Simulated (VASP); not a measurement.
# Sc (Pm-3m) in VASP: notebook

The runs below take Sc through single point, relaxation of cell and atoms, with PBEsol.

All numbers are computed with VASP 6.6.1; they aren't measurements. Logs are shortened: lines on timing, memory, paths and dates and some standing lists are left out, and cuts for length are marked.

### 1 The cell of the first run

The structure is cubic, space group Pm-3m (No. 221). The conventional cell has a = 2.918 Å, b = 2.918 Å, c = 2.918 Å, α = 90.00°, β = 90.00°, γ = 90.00°. Sc (site symmetry m-3m) has 6 Sc at 2.92 Å within 3.8 Å.

This isn't the form of Sc at room conditions, which is hcp.

### 2 Single point, PBEsol

Input file INCAR:

```
PREC = Accurate ; ENCUT = 500
EDIFF = 1E-6 ; ISMEAR = -1
SIGMA = 0.1 ; LREAL = False
LASPH = True ; NELM = 120
ALGO = Normal ; ISIF = 2
LWAVE = False ; LCHARG = False
GGA = PS ; NBANDS = 12
GGA_COMPAT = False
```

Input file KPOINTS:

```
Automatic mesh
0
Gamma
  10 10 10
```

Input file POSCAR:

```
Sc
1.0
    2.9182210182      0.0000000000      0.0000000000
    0.0000000000      2.9182210182      0.0000000000
    0.0000000000      0.0000000000      2.9182210182
Sc
1
Direct
    0.0000000000      0.0000000000      0.0000000000
```

Potentials or basis: VASP PAW PBE potentials, release 64 (Sc_sv).

The run is started by

```
cat potpaw_PBE.64/Sc_sv/POTCAR > POTCAR
mpirun -np 1 vasp_std > vasp.out
```

OUTCAR:

```text
PREC = Accurate
   ENCUT = 500
   EDIFF = 1E-6
   ISMEAR = -1
   LREAL = False
   LASPH = True
   NELM = 120
   ISIF = 2
   GGA = PS

 ion  position               nearest neighbor table
   1  0.000  0.000  0.000-

  LATTYP: Found a simple cubic cell.
 ALAT       =     2.9182210182

  Lattice vectors:

 A1 = (   2.9182210182,   0.0000000000,   0.0000000000)
 A2 = (   0.0000000000,   2.9182210182,   0.0000000000)
 A3 = (   0.0000000000,   0.0000000000,   2.9182210182)

Analysis of symmetry for initial positions (statically):
=====================================================================
 Subroutine PRICEL returns:
 Original cell was already a primitive cell.

 Routine SETGRP: Setting up the symmetry group for a
 simple cubic supercell.

 Subroutine GETGRP returns: Found 48 space group operations
 (whereof 48 operations were pure point group operations)
 out of a pool of 48 trial point group operations.

The static configuration has the point symmetry O_h .

Analysis of symmetry for dynamics (positions and initial velocities):
=====================================================================
 Subroutine PRICEL returns:
 Original cell was already a primitive cell.

 Routine SETGRP: Setting up the symmetry group for a
 simple cubic supercell.

 Subroutine GETGRP returns: Found 48 space group operations
 (whereof 48 operations were pure point group operations)
 out of a pool of 48 trial point group operations.

The dynamic configuration has the point symmetry O_h .

 Subroutine INISYM returns: Found 48 space group operations
 (whereof 48 operations are pure point group operations),
 and found     1 'primitive' translations

----------------------------------------------------------------------------------------

                                     Primitive cell

  volume of cell :      24.8516

  direct lattice vectors                    reciprocal lattice vectors
     2.918221018  0.000000000  0.000000000     0.342674525  0.000000000  0.000000000
     0.000000000  2.918221018  0.000000000     0.000000000  0.342674525  0.000000000
     0.000000000  0.000000000  2.918221018     0.000000000  0.000000000  0.342674525

  length of vectors
     2.918221018  2.918221018  2.918221018     0.342674525  0.342674525  0.342674525

  position of ions in fractional coordinates (direct lattice)
     0.000000000  0.000000000  0.000000000

  ion indices of the primitive-cell ions
   primitive index   ion index
                 1           1

----------------------------------------------------------------------------------------

 KPOINTS: Automatic mesh

Automatic generation of k-mesh.
 Grid dimensions read from file:
 generate k-points for:   10   10   10

 Generating k-lattice:

  Cartesian coordinates                     Fractional coordinates (reciprocal lattice)
     0.034267452  0.000000000  0.000000000     0.100000000  0.000000000  0.000000000
     0.000000000  0.034267452  0.000000000     0.000000000  0.100000000  0.000000000
     0.000000000  0.000000000  0.034267452     0.000000000  0.000000000  0.100000000

  Length of vectors
     0.034267452  0.034267452  0.034267452

  Shift w.r.t. Gamma in fractional coordinates (k-lattice)
     0.000000000  0.000000000  0.000000000

 Subroutine IBZKPT returns following result:
 ===========================================

 Found     56 irreducible k-points:

 Following reciprocal coordinates:
            Coordinates               Weight
  0.000000  0.000000  0.000000      1.000000
  0.100000  0.000000  0.000000      6.000000
  0.200000  0.000000  0.000000      6.000000
  0.300000  0.000000  0.000000      6.000000
  0.400000  0.000000  0.000000      6.000000
  0.500000  0.000000  0.000000      3.000000
[... 16 lines left out ...]
  0.200000  0.100000  0.100000     24.000000
  0.300000  0.100000  0.100000     24.000000
 [... further k-points ...]
   k-points           NKPTS =     56   k-points in BZ     NKDIM =     56   number of bands    NBANDS=     12
   number of dos      NEDOS =    301   number of ions     NIONS =      1
   total plane-waves  NPLWV =  13824
   dimension x,y,z NGX =    24 NGY =   24 NGZ =   24
   dimension x,y,z NGXF=    48 NGYF=   48 NGZF=   48
   ions per type =               1
   NGX,Y,Z   is equivalent  to a cutoff of  13.67, 13.67, 13.67 a.u.
   NGXF,Y,Z  is equivalent  to a cutoff of  27.34, 27.34, 27.34 a.u.
 SYSTEM =  unknown system
   PREC   = accura    normal or accurate (medium, high low for compatibility)
   ISTART =      0    job   : 0-new  1-cont  2-samecut
   ICHARG =      2    charge: 1-file 2-atom 10-const
   ISPIN  =      1    spin polarized calculation?
   LNONCOLLINEAR =      F non collinear calculations
   LSORBIT =      F    spin-orbit coupling
   LASPH  =      T    aspherical Exc in radial PAW
   ENCUT  =  500.0 eV  36.75 Ry    6.06 a.u.   5.32  5.32  5.32*2*pi/ulx,y,z
   NELM   =    120;   NELMIN=  2; NELMDL= -5     # of ELM steps
   EDIFF  = 0.1E-05   stopping-criterion for ELM
   LREAL  =      F    real-space projection
   EDIFFG = 0.1E-04   stopping-criterion for IOM
   NSW    =      0    number of steps for IOM
   IBRION =     -1    ionic relax: 0-MD 1-quasi-New 2-CG
   NFREE  =      0    steps in history (QN), initial steepest desc. (CG)
   ISIF   =      2    stress and relaxation
   ISYM   =      2    0-nonsym 1-usesym 2-fastsym
   POTIM  = 0.5000    time-step for ionic-motion
   TEBEG  =    0.0;   TEEND  =   0.0 temperature during run
   PSTRESS=    0.0 pullay stress
   NELECT =      11.0000    total number of electrons
   NUPDOWN=      -1.0000    fix difference up-down
   EMIN   =  10.00;   EMAX   =-10.00  energy-range for DOS
   EFERMI =   0.00;   METHOD = LEGACY
   ISMEAR =    -1;   SIGMA  =   0.10  broadening in eV -4-tet -1-fermi 0-gaus
   EFERMI_NEDOS =   21; number of points for ismear=-14 and -15
   IALGO  =     38    algorithm
   IMIX   =      4    mixing-type and parameters
     AMIX     =   0.40;   BMIX     =  1.00
     AMIX_MAG =   1.60;   BMIX_MAG =  1.00
  volume/ion in A,a.u.               =      24.85       167.71
  Fermi-wavevector in a.u.,A,eV,Ry     =   1.247635  2.357688 21.178734  1.556593
  Thomas-Fermi vector in A             =   2.381758
   LORBIT       =      0    0 simple, 1 ext, 2 COOP (PROOUT), +10 PAW based schemes
   GGA     = PS    functional components
   LHFCALC =     F    Hartree Fock is set to
   AEXX    =    0.0000 exact exchange contribution
   IVDW    =     0    specifies the selected vdW correction
   LEPSILON=     F    determine dielectric tensor
   LRPA    =     F    only Hartree local field effects (RPA)
 non-spin polarized calculation
  energy-cutoff  :      500.00
  volume of cell :       24.85
 maximum number of plane-waves:       655
 NGX is ok and might be reduce to    24

 number of electron      10.9999997 magnetization

 Free energy of the ion-electron system (eV)
  ---------------------------------------------------
  ext. energy  EPLUGINS =         0.00000000
  ---------------------------------------------------
  free energy    TOTEN  =        -5.87962836 eV

  energy without entropy =       -5.79145139  energy(sigma->0) =       -5.83553988

 E-fermi :   3.6337     XC(G=0):  -9.8944

 val. band max:        3.6182384531   @ k =   0.5000   0.3000   0.1000
 cond. band min:       3.6383492400   @ k =   0.4000   0.4000   0.0000
 fundamental gap:      0.0201107869
 Fermi energy:         3.6337246778

 k-point     1 :       0.0000    0.0000    0.0000
  band No.  band energies     occupation
      1     -45.7354      2.00000
      2     -24.1536      2.00000
      3     -24.1536      2.00000
      4     -24.1536      2.00000
      5      -1.4643      2.00000
      6       3.0914      1.99121
      7       3.0914      1.99121
      8       7.6268      0.00000
      9       7.6268      0.00000
     10       7.6268      0.00000
     11      16.2548      0.00000
     12      16.2548      0.00000

 k-point     2 :       0.1000    0.0000    0.0000
  band No.  band energies     occupation
      1     -45.7281      2.00000
      2     -24.2142      2.00000
      3     -24.1485      2.00000
      4     -24.1485      2.00000
      5      -1.2530      2.00000
      6       3.1471      1.98471
      7       3.2246      1.96711
      8       7.4312      0.00000
      9       7.4312      0.00000
     10       7.6410      0.00000
     11      14.8795      0.00000
     12      16.6118      0.00000

 k-point     3 :       0.2000    0.0000    0.0000
  band No.  band energies     occupation
      1     -45.7088      2.00000
      2     -24.3702      2.00000
      3     -24.1351      2.00000
      4     -24.1351      2.00000
      5      -0.6547      2.00000
      6       3.2976      1.93292
      7       3.5461      1.41194
      8       6.9677      0.00000
      9       6.9677      0.00000
     10       7.6783      0.00000
     11      12.7717      0.00000
     12      17.5639      0.00000
[... 286 lines left out ...]
 k-point    23 :       0.2000    0.1000    0.1000
  band No.  band energies     occupation
      1     -45.6943      2.00000
      2     -24.3579      2.00000
      3     -24.1920      2.00000
      4     -24.1857      2.00000
      5      -0.2622      2.00000
      6       3.5336      1.46249
      7       3.7256      0.57055
      8       6.7437      0.00000
      9       6.7638      0.00000
     10       7.3066      0.00000
     11      13.2931      0.00000
     12      16.1108      0.00000

 k-point    24 :       0.3000    0.1000    0.1000
  band No.  band energies     occupation
      1     -45.6705      2.00000
      2     -24.5439      2.00000
      3     -24.1742      2.00000
      4     -24.1682      2.00000
      5       0.5929      2.00000
      6       3.7390      0.51747
      7       3.9344      0.09428
      8       6.2032      0.00000
      9       6.4213      0.00000
     10       7.3701      0.00000
     11      11.5024      0.00000
     12      16.9923      0.00000

 [... further k-points ...]

------------------------ aborting loop because EDIFF is reached ----------------------------------------

  FORCE on cell =-STRESS in cart. coord.  units (eV):
  Direction    XX          YY          ZZ          XY          YZ          ZX
  --------------------------------------------------------------------------------------
  -------------------------------------------------------------------------------------
  Total        0.0055300      0.0055300      0.0055300      0.0000000     -0.0000000      0.0000000
  in kB        0.3565154      0.3565154      0.3565154      0.0000000     -0.0000000      0.0000000
  external PRESSURE =       0.3565154 kB  Pullay stress =       0.0000000 kB

 VOLUME and BASIS-vectors are now :
 -----------------------------------------------------------------------------
  energy-cutoff  :      500.00
  volume of cell :       24.85
      direct lattice vectors                 reciprocal lattice vectors
     2.918221018  0.000000000  0.000000000     0.342674525  0.000000000  0.000000000
     0.000000000  2.918221018  0.000000000     0.000000000  0.342674525  0.000000000
     0.000000000  0.000000000  2.918221018     0.000000000  0.000000000  0.342674525

 POSITION                                       TOTAL-FORCE (eV/Angst)
 -----------------------------------------------------------------------------------
      0.00000      0.00000      0.00000         0.000000      0.000000      0.000000
 -----------------------------------------------------------------------------------
    total drift:                                0.000000      0.000000      0.000000

  FREE ENERGIE OF THE ION-ELECTRON SYSTEM (eV)
  ---------------------------------------------------
  free  energy   TOTEN  =        -5.8796283616 eV

  energy  without entropy=       -5.7914513916  energy(sigma->0) =       -5.83553988
```

Run time: 13 s. Hardware: 1 thread of Intel Xeon 8259CL, shared host; peak memory 0.14 GiB.

Results:

| Property | Result |
| --- | --- |
| Free energy | -5.8796 eV |
| Pressure | 0.0 GPa |
| Band gap on the k mesh | zero (an odd number of electrons rules out a gap without spin polarisation) |

Levels at points of the mesh, in eV from the Fermi level:
```csv
k point,band 2,band 3,band 4,band 5,band 6,band 7,band 8,band 9,band 10,band 11
"(0.00, 0.00, 0.00)",-27.79,-27.79,-27.79,-5.10,-0.54,-0.54,3.99,3.99,3.99,12.62
"(0.50, 0.00, 0.00)",-28.40,-27.73,-27.73,-1.68,-0.46,0.10,2.34,2.34,4.14,6.35
"(0.50, 0.50, 0.00)",-28.31,-28.31,-27.68,-1.85,0.26,2.72,2.72,3.86,3.86,4.96
"(0.50, 0.50, 0.50)",-28.23,-28.23,-28.23,-0.52,-0.52,-0.52,5.05,5.05,7.51,8.78
```

Caveat: the PAW data sets were made with another functional, which shifts forces and pressure a little.

### 3 Relaxation of cell and atoms, PBEsol

This run uses another cell than the first one, of 27.00 Å³/atom.

Input file INCAR:

```
ALGO = Normal
EDIFF = 1E-7
EDIFFG = -0.01
ENCUT = 500
GGA = PS
GGA_COMPAT = F
IBRION = 2
ISIF = 3
ISMEAR = -1
LASPH = T
LCHARG = F
LREAL = F
LWAVE = F
NELM = 120
NELMIN = 4
NSW = 80
PREC = Accurate
SIGMA = 0.1
```

Input file KPOINTS:

```
k-points
0
Gamma
  10 10 10
```

Input file POSCAR:

```
Sc
1.0
    3.0000848774      0.0000000000      0.0000000000
    0.0000000000      3.0000848774      0.0000000000
    0.0000000000      0.0000000000      3.0000848774
Sc
1
Direct
    0.0000000000      0.0000000000      0.0000000000
```

Potentials or basis: VASP PAW PBE potentials, release 64 (Sc_sv).

The run is started by

```
cat potpaw_PBE.64/Sc_sv/POTCAR > POTCAR
mpirun -np 1 vasp_std > vasp.out
```

Run time: 22 s. Hardware: 1 thread of Intel Xeon 8259CL, shared host; peak memory 0.15 GiB.

The run converged. Its results:

| Property | Result |
| --- | --- |
| Free energy | -5.8806 eV |
| Relaxed volume | 24.94 Å³/atom |
| Relaxed cell | a = 2.922 Å, b = 2.922 Å, c = 2.922 Å, α = 90.00°, β = 90.00°, γ = 90.00° |
| Space group after relaxing (to 0.1 Å) | Pm-3m (No. 221) |
| Energy gained by relaxing | 18.9 meV/atom |
| Ionic steps | 3 |
| Pressure after relaxing | -0.1 GPa |
| Band gap on the k mesh | zero (an odd number of electrons rules out a gap without spin polarisation) |

Step by step:
| step | energy change (eV) | largest force (eV/Å) | pressure (GPa) | volume (Å³) |
| --- | --- | --- | --- | --- |
| 1 | 0.0000 | 0.0000 | -2.71 | 27.00 |
| 2 | -0.0183 | 0.0000 | -0.51 | 25.25 |
| 3 | -0.0189 | 0.0000 | -0.06 | 24.94 |

Final structure:
```
Sc
1.0
     2.92152    0.00000    0.00000
     0.00000    2.92152    0.00000
     0.00000    0.00000    2.92152
Sc
1
Cartesian
  0.0000 0.0000 0.0000
```

Levels at points of the mesh, in eV from the Fermi level:
```tsv
k point	band 4	band 5	band 6	band 7	band 8	band 9
(0.00, 0.00, 0.00)	-27.80	-5.09	-0.54	-0.54	3.98	3.98
(0.50, 0.00, 0.00)	-27.74	-1.68	-0.46	0.10	2.33	2.33
(0.50, 0.50, 0.00)	-27.69	-1.84	0.25	2.71	2.71	3.84
(0.50, 0.50, 0.50)	-28.23	-0.51	-0.51	-0.51	5.03	5.03
```

Caveat: the PAW data sets were made with another functional, which shifts forces and pressure a little.

The gap in the log of VASP goes by the Fermi energy; the results here count the filled bands.